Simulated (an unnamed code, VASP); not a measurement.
**I in VASP and in the unnamed code**

```
I
1.0
     0.00000    2.36560    3.90984
     2.19225    0.00000    3.90984
     2.19225    2.36560    0.00000
I
1
Direct
  0.00000 0.00000 0.00000
```

Alike in both runs: task relaxation of cell and atoms; functional PBEsol; k mesh 11 × 11 × 11; occupations gaussian, width 0.05 eV; no spin polarisation.

```csv
,VASP,unnamed code
version,VASP 6.6.1,unnamed code
potentials or method,"VASP PAW PBE potentials, release 64 (I), cutoff 500 eV","plane waves, PAW"
valence electrons in the cell,7,17
```

|  | VASP | unnamed code | unnamed code less VASP |
| --- | --- | --- | --- |
| relaxed volume (Å³/atom) | 37.37 | 37.35 | -0.016 |
| relaxed length of the cell vector where the two differ most in proportion (Å) | 4.383 | 4.358 | -0.0252 |

VASP's potentials were made for PBE, not for PBEsol. VASP's potentials hold 7 valence electrons a cell and the unnamed code's 17, so a difference there can come from the potentials and not from the codes.

Spin-orbit coupling is off throughout.
